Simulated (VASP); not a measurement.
# YCd2Cl4 (F-43m) in VASP: a series of runs

Runs on YCd2Cl4. Level: PBE. Tasks: single point, relaxation of cell and atoms.

All numbers are computed with VASP 6.6.1; they aren't measurements. Logs are shortened: lines on timing, memory, paths and dates and some standing lists are left out, and cuts for length are marked.

## (1) The cell of the first run

Symmetry: F-43m, No. 216, cubic system. The conventional cell has a = 11.708 Å, b = 11.708 Å, c = 11.708 Å, α = 90.00°, β = 90.00°, γ = 90.00°. Within 3.3 Å of Cd (site symmetry -43m) lie 4 Cl at 2.54 Å. Within 3.3 Å of Cd (site symmetry -43m) lie 4 Cl at 2.53 Å. Within 3.3 Å of Cl (site symmetry 3m) lie 2 Cd at 2.53 to 2.54 Å.

The cell was generated, and may not be a known phase.

## (2) Single point, PBE

The input, INCAR:

```
SYSTEM = YCd2Cl4
  PREC = Accurate
  ENCUT = 520
  EDIFF = 1E-6
  ISMEAR = 0
  SIGMA = 0.1
  LREAL = .FALSE.
  LASPH = .TRUE.
  NELM = 60
  ALGO = Normal
  ISIF = 2
  LWAVE = .FALSE.
  LCHARG = .FALSE.
  GGA = PE
  NBANDS = 40
```

The input, KPOINTS:

```
regular mesh
0
G
  6 6 6
  0 0 0
```

The input, POSCAR:

```
YCd2Cl4
1.0
    0.0000000000      5.8538914737      5.8538914737
    5.8538914737      0.0000000000      5.8538914737
    5.8538914737      5.8538914737      0.0000000000
Y Cd Cl
1 2 4
Direct
    0.0000000000      0.0000000000      0.0000000000
    0.7500000000      0.7500000000      0.7500000000
    0.5000000000      0.5000000000      0.5000000000
    0.1253169568      0.6248943477      0.6248943477
    0.6248943477      0.1253169568      0.6248943477
    0.6248943477      0.6248943477      0.1253169568
    0.6248943477      0.6248943477      0.6248943477
```

Potentials or basis: VASP PAW PBE potentials, release 64 (Y_sv, Cd, Cl).

Launch:

```console
$ cat potpaw_PBE.64/Y_sv/POTCAR potpaw_PBE.64/Cd/POTCAR potpaw_PBE.64/Cl/POTCAR > POTCAR
$ mpirun -np 1 vasp_std > vasp.out
```

OUTCAR:

```text
SYSTEM = YCd2Cl4
   PREC = Accurate
   ENCUT = 520
   EDIFF = 1E-6
   ISMEAR = 0
   LREAL = .FALSE.
   LASPH = .TRUE.
   NELM = 60
   ISIF = 2
   GGA = PE

 ion  position               nearest neighbor table
   1  0.000  0.000  0.000-
   2  0.750  0.750  0.750-   4 2.54   5 2.54   6 2.54   7 2.54
   3  0.500  0.500  0.500-   7 2.53   5 2.53   6 2.53   4 2.53
   4  0.125  0.625  0.625-   3 2.53   2 2.54
   5  0.625  0.125  0.625-   3 2.53   2 2.54
   6  0.625  0.625  0.125-   3 2.53   2 2.54
   7  0.625  0.625  0.625-   3 2.53   2 2.54

  LATTYP: Found a face centered cubic cell.
 ALAT       =    11.7077829474

  Lattice vectors:

 A1 = (   0.0000000000,   5.8538914737,   5.8538914737)
 A2 = (   5.8538914737,   0.0000000000,   5.8538914737)
 A3 = (   5.8538914737,   5.8538914737,   0.0000000000)

Analysis of symmetry for initial positions (statically):
=====================================================================
 Subroutine PRICEL returns:
 Original cell was already a primitive cell.

 Routine SETGRP: Setting up the symmetry group for a
 face centered cubic supercell.

 Subroutine GETGRP returns: Found 24 space group operations
 (whereof 24 operations were pure point group operations)
 out of a pool of 48 trial point group operations.

The static configuration has the point symmetry T_d .

Analysis of symmetry for dynamics (positions and initial velocities):
=====================================================================
 Subroutine PRICEL returns:
 Original cell was already a primitive cell.

 Routine SETGRP: Setting up the symmetry group for a
 face centered cubic supercell.

 Subroutine GETGRP returns: Found 24 space group operations
 (whereof 24 operations were pure point group operations)
 out of a pool of 48 trial point group operations.

The dynamic configuration has the point symmetry T_d .

 Subroutine INISYM returns: Found 24 space group operations
 (whereof 24 operations are pure point group operations),
 and found     1 'primitive' translations

----------------------------------------------------------------------------------------

                                     Primitive cell

  volume of cell :     401.2028

  direct lattice vectors                    reciprocal lattice vectors
     0.000000000  5.853891474  5.853891474    -0.085413268  0.085413268  0.085413268
     5.853891474  0.000000000  5.853891474     0.085413268 -0.085413268  0.085413268
     5.853891474  5.853891474  0.000000000     0.085413268  0.085413268 -0.085413268

  length of vectors
     8.278652715  8.278652715  8.278652715     0.147940119  0.147940119  0.147940119

  position of ions in fractional coordinates (direct lattice)
     0.000000000  0.000000000  0.000000000
     0.750000000  0.750000000  0.750000000
     0.500000000  0.500000000  0.500000000
     0.125316957  0.624894348  0.624894348
     0.624894348  0.125316957  0.624894348
     0.624894348  0.624894348  0.125316957
     0.624894348  0.624894348  0.624894348

  ion indices of the primitive-cell ions
   primitive index   ion index
                 1           1
                 2           2
                 3           3
                 4           4
                 5           5
                 6           6
                 7           7

----------------------------------------------------------------------------------------

 KPOINTS: regular mesh

Automatic generation of k-mesh.
 Grid dimensions read from file:
 generate k-points for:    6    6    6

 Generating k-lattice:

  Cartesian coordinates                     Fractional coordinates (reciprocal lattice)
    -0.014235545  0.014235545  0.014235545     0.166666667  0.000000000  0.000000000
     0.014235545 -0.014235545  0.014235545     0.000000000  0.166666667  0.000000000
     0.014235545  0.014235545 -0.014235545     0.000000000  0.000000000  0.166666667

  Length of vectors
     0.024656687  0.024656687  0.024656687

  Shift w.r.t. Gamma in fractional coordinates (k-lattice)
     0.000000000  0.000000000  0.000000000

 Subroutine IBZKPT returns following result:
 ===========================================

 Found     16 irreducible k-points:

 Following reciprocal coordinates:
            Coordinates               Weight
  0.000000  0.000000  0.000000      1.000000
  0.166667  0.000000  0.000000      8.000000
  0.333333  0.000000  0.000000      8.000000
  0.500000  0.000000  0.000000      4.000000
  0.166667  0.166667  0.000000      6.000000
  0.333333  0.166667  0.000000     24.000000
[... 8 lines left out ...]
 -0.333333  0.333333  0.166667     24.000000
 -0.333333  0.500000  0.166667     12.000000
   k-points           NKPTS =     16   k-points in BZ     NKDIM =     16   number of bands    NBANDS=     40
   number of dos      NEDOS =    301   number of ions     NIONS =      7
   total plane-waves  NPLWV = 262144
   dimension x,y,z NGX =    64 NGY =   64 NGZ =   64
   dimension x,y,z NGXF=   128 NGYF=  128 NGZF=  128
   ions per type =               1   2   4
   NGX,Y,Z   is equivalent  to a cutoff of  12.85, 12.85, 12.85 a.u.
   NGXF,Y,Z  is equivalent  to a cutoff of  25.70, 25.70, 25.70 a.u.
 SYSTEM =  YCd2Cl4
   PREC   = accura    normal or accurate (medium, high low for compatibility)
   ISTART =      0    job   : 0-new  1-cont  2-samecut
   ICHARG =      2    charge: 1-file 2-atom 10-const
   ISPIN  =      1    spin polarized calculation?
   LNONCOLLINEAR =      F non collinear calculations
   LSORBIT =      F    spin-orbit coupling
   LASPH  =      T    aspherical Exc in radial PAW
   ENCUT  =  520.0 eV  38.22 Ry    6.18 a.u.  15.39 15.39 15.39*2*pi/ulx,y,z
   NELM   =     60;   NELMIN=  2; NELMDL= -5     # of ELM steps
   EDIFF  = 0.1E-05   stopping-criterion for ELM
   LREAL  =      F    real-space projection
   EDIFFG = 0.1E-04   stopping-criterion for IOM
   NSW    =      0    number of steps for IOM
   IBRION =     -1    ionic relax: 0-MD 1-quasi-New 2-CG
   NFREE  =      0    steps in history (QN), initial steepest desc. (CG)
   ISIF   =      2    stress and relaxation
   ISYM   =      2    0-nonsym 1-usesym 2-fastsym
   POTIM  = 0.5000    time-step for ionic-motion
   TEBEG  =    0.0;   TEEND  =   0.0 temperature during run
   PSTRESS=    0.0 pullay stress
   NELECT =      63.0000    total number of electrons
   NUPDOWN=      -1.0000    fix difference up-down
   EMIN   =  10.00;   EMAX   =-10.00  energy-range for DOS
   EFERMI =   0.00;   METHOD = LEGACY
   ISMEAR =     0;   SIGMA  =   0.10  broadening in eV -4-tet -1-fermi 0-gaus
   EFERMI_NEDOS =   21; number of points for ismear=-14 and -15
   IALGO  =     38    algorithm
   IMIX   =      4    mixing-type and parameters
     AMIX     =   0.40;   BMIX     =  1.00
     AMIX_MAG =   1.60;   BMIX_MAG =  1.00
  volume/ion in A,a.u.               =      57.31       386.78
  Fermi-wavevector in a.u.,A,eV,Ry     =   0.883216  1.669037 10.613508  0.780071
  Thomas-Fermi vector in A             =   2.003952
   LORBIT       =      0    0 simple, 1 ext, 2 COOP (PROOUT), +10 PAW based schemes
   GGA     = PE    functional components
   LHFCALC =     F    Hartree Fock is set to
   AEXX    =    0.0000 exact exchange contribution
   IVDW    =     0    specifies the selected vdW correction
   LEPSILON=     F    determine dielectric tensor
   LRPA    =     F    only Hartree local field effects (RPA)
 non-spin polarized calculation
 Gauss-broadening in eV      SIGMA  =   0.10
  energy-cutoff  :      520.00
  volume of cell :      401.20
 maximum number of plane-waves:     10849
 NGX is ok and might be reduce to    64

 number of electron      63.0000020 magnetization

 Free energy of the ion-electron system (eV)
  ---------------------------------------------------
  ext. energy  EPLUGINS =         0.00000000
  ---------------------------------------------------
  free energy    TOTEN  =       -17.26676450 eV

  energy without entropy =      -17.20072401  energy(sigma->0) =      -17.23374426

 E-fermi :  -0.6050     XC(G=0):  -5.6047

 val. band max:       -0.6200669492   @ k =   0.5000   0.0000   0.0000
 cond. band min:      -0.5722486719   @ k =  -0.3333   0.1667   0.0000
 fundamental gap:      0.0478182774
 Fermi energy:        -0.6050069045

 k-point     1 :       0.0000    0.0000    0.0000
  band No.  band energies     occupation
      1     -46.7017      2.00000
      2     -26.4962      2.00000
      3     -26.4962      2.00000
      4     -26.4962      2.00000
      5     -16.6504      2.00000
      6     -16.4959      2.00000
[... 32 lines left out ...]
     39       1.8875      0.00000
     40       1.8875      0.00000

 k-point     2 :       0.1667    0.0000    0.0000
  band No.  band energies     occupation
      1     -46.7017      2.00000
      2     -26.4962      2.00000
      3     -26.4962      2.00000
      4     -26.4962      2.00000
      5     -16.6430      2.00000
      6     -16.5038      2.00000
[... 32 lines left out ...]
     39       1.9011      0.00000
     40       1.9011      0.00000

 k-point     3 :       0.3333    0.0000    0.0000
  band No.  band energies     occupation
      1     -46.7017      2.00000
      2     -26.4962      2.00000
      3     -26.4962      2.00000
      4     -26.4962      2.00000
      5     -16.6248      2.00000
      6     -16.5228      2.00000
[... 32 lines left out ...]
     39       1.9314      0.00000
     40       1.9314      0.00000

 k-point     4 :       0.5000    0.0000    0.0000
  band No.  band energies     occupation
      1     -46.7017      2.00000
      2     -26.4962      2.00000
      3     -26.4962      2.00000
      4     -26.4962      2.00000
      5     -16.6126      2.00000
      6     -16.5355      2.00000
[... 32 lines left out ...]
     39       1.8780      0.00000
     40       1.9478      0.00000
[... 428 lines left out ...]
     39       1.6756      0.00000
     40       1.8382      0.00000

 k-point    15 :      -0.3333    0.3333    0.1667
  band No.  band energies     occupation
      1     -46.7017      2.00000
      2     -26.4962      2.00000
      3     -26.4962      2.00000
      4     -26.4962      2.00000
      5     -16.5935      2.00000
      6     -16.5549      2.00000
[... 32 lines left out ...]
     39       1.6849      0.00000
     40       1.8654      0.00000

 k-point    16 :      -0.3333    0.5000    0.1667
  band No.  band energies     occupation
      1     -46.7017      2.00000
      2     -26.4962      2.00000
      3     -26.4962      2.00000
      4     -26.4962      2.00000
      5     -16.5744      2.00000
      6     -16.5741      2.00000
[... 32 lines left out ...]
     39       1.6737      0.00000
     40       1.9194      0.00000

------------------------ aborting loop because EDIFF is reached ----------------------------------------

  FORCE on cell =-STRESS in cart. coord.  units (eV):
  Direction    XX          YY          ZZ          XY          YZ          ZX
  --------------------------------------------------------------------------------------
  -------------------------------------------------------------------------------------
  Total        0.2896583      0.2896583      0.2896583      0.0000000      0.0000000      0.0000000
  in kB        1.1567314      1.1567314      1.1567314      0.0000000      0.0000000      0.0000000
  external PRESSURE =       1.1567314 kB  Pullay stress =       0.0000000 kB

 VOLUME and BASIS-vectors are now :
 -----------------------------------------------------------------------------
  energy-cutoff  :      520.00
  volume of cell :      401.20
      direct lattice vectors                 reciprocal lattice vectors
     0.000000000  5.853891474  5.853891474    -0.085413268  0.085413268  0.085413268
     5.853891474  0.000000000  5.853891474     0.085413268 -0.085413268  0.085413268
     5.853891474  5.853891474  0.000000000     0.085413268  0.085413268 -0.085413268

 POSITION                                       TOTAL-FORCE (eV/Angst)
 -----------------------------------------------------------------------------------
      0.00000      0.00000      0.00000        -0.000000     -0.000000      0.000000
      8.78084      8.78084      8.78084        -0.000000     -0.000000      0.000000
      5.85389      5.85389      5.85389        -0.000000     -0.000000      0.000000
      7.31613      4.39166      4.39166         0.000107     -0.000107     -0.000107
      4.39166      7.31613      4.39166        -0.000107      0.000107     -0.000107
      4.39166      4.39166      7.31613        -0.000107     -0.000107      0.000107
      7.31613      7.31613      7.31613         0.000107      0.000107      0.000107
 -----------------------------------------------------------------------------------
    total drift:                                0.000002      0.000002      0.000002

  FREE ENERGIE OF THE ION-ELECTRON SYSTEM (eV)
  ---------------------------------------------------
  free  energy   TOTEN  =       -17.2667645012 eV

  energy  without entropy=      -17.2007240098  energy(sigma->0) =      -17.23374426
```

It took 3.9 min on 1 thread of AMD EPYC 9R45 (Zen 5), shared host; peak memory 0.71 GiB.

What came out:

| Property | Result |
| --- | --- |
| Free energy | -17.2668 eV |
| Pressure | 0.1 GPa |
| Band gap on the k mesh | zero (an odd number of electrons rules out a gap without spin polarisation) |

Caveat: an odd number of electrons without spin polarisation forces a metal; a magnetic or distorted state may lie lower.

## (3) Relaxation of cell and atoms, PBE

This run uses another cell than the first one, of 57.19 Å³/atom.

The input, INCAR:

```
SYSTEM = YCd2Cl4
PREC = Accurate
ENCUT = 600
EDIFF = 1E-7
ISMEAR = 0
SIGMA = 0.1
LREAL = .FALSE.
LASPH = .TRUE.
NELM = 80
ALGO = Normal
ISIF = 3
LWAVE = .FALSE.
LCHARG = .FALSE.
GGA = PE
IBRION = 2
NSW = 100
EDIFFG = -0.01
```

The input, KPOINTS:

```
Automatic mesh
0
G
  6 6 6
  0 0 0
```

The input, POSCAR:

```
YCd2Cl4
1.0
    0.0000000000      5.8494899692      5.8494899692
    5.8494899692      0.0000000000      5.8494899692
    5.8494899692      5.8494899692      0.0000000000
Y Cd Cl
1 2 4
Direct
    0.0000000000      0.0000000000      0.0000000000
    0.7500000000      0.7500000000      0.7500000000
    0.5000000000      0.5000000000      0.5000000000
    0.1252288385      0.6249237205      0.6249237205
    0.6249237205      0.1252288385      0.6249237205
    0.6249237205      0.6249237205      0.1252288385
    0.6249237205      0.6249237205      0.6249237205
```

Potentials or basis: VASP PAW PBE potentials, release 64 (Y_sv, Cd, Cl).

Launch:

```console
$ cat potpaw_PBE.64/Y_sv/POTCAR potpaw_PBE.64/Cd/POTCAR potpaw_PBE.64/Cl/POTCAR > POTCAR
$ mpirun -np 1 vasp_std > vasp.out
```

It took 11 min on 1 thread of AMD EPYC 9R45 (Zen 5), shared host; peak memory 0.9 GiB.

The run converged. Its results:

```yaml
Free_energy: -17.2680 eV
Relaxed_volume: 57.80 Å³/atom
Relaxed_cell: a = 8.302 Å, b = 8.302 Å, c = 8.302 Å, α = 60.00°, β = 60.00°, γ = 60.00°
Space_group_after_relaxing_to_0.1_Å: F-43m (No. 216)
Energy_gained_by_relaxing: 0.3 meV/atom
Ionic_steps: 3
Pressure_after_relaxing: 0.0 GPa
Band_gap_on_the_k_mesh: zero (an odd number of electrons rules out a gap without spin polarisation)
```

Step by step:
```csv
step,energy change (eV),largest force (eV/Å),pressure (GPa),volume (Å³)
1,0.0000,0.0049,0.15,400.30
2,-0.0018,0.0021,0.05,403.31
3,-0.0020,0.0009,0.00,404.59
```

Final structure:
```
Y Cd Cl
1.0
     0.00000    5.87031    5.87031
     5.87031    0.00000    5.87031
     5.87031    5.87031    0.00000
Y Cd Cl
1 2 4
Direct
  0.00000 0.00000 0.00000
  0.75000 0.75000 0.75000
  0.50000 0.50000 0.50000
  0.12528 0.62491 0.62491
  0.62491 0.12528 0.62491
  0.62491 0.62491 0.12528
  0.62491 0.62491 0.62491
```

Levels at points of the mesh, in eV from the Fermi level:
| k point | band 27 | band 28 | band 29 | band 30 | band 31 | band 32 | band 33 | band 34 | band 35 | band 36 |
| --- | --- | --- | --- | --- | --- | --- | --- | --- | --- | --- |
| (0.00, 0.00, 0.00) | -3.39 | -3.36 | -3.36 | -3.36 | -1.32 | -0.53 | 0.11 | 0.11 | 0.11 | 0.21 |
| (0.50, 0.00, 0.00) | -3.57 | -3.39 | -3.37 | -3.37 | -0.75 | -0.01 | 0.12 | 0.12 | 0.19 | 0.19 |
| (0.50, 0.50, 0.00) | -3.53 | -3.51 | -3.38 | -3.38 | -0.69 | 0.09 | 0.12 | 0.12 | 0.14 | 0.20 |

Caveat: an odd number of electrons without spin polarisation forces a metal; a magnetic or distorted state may lie lower.

The gap in the log of VASP goes by the Fermi energy; the results here count the filled bands.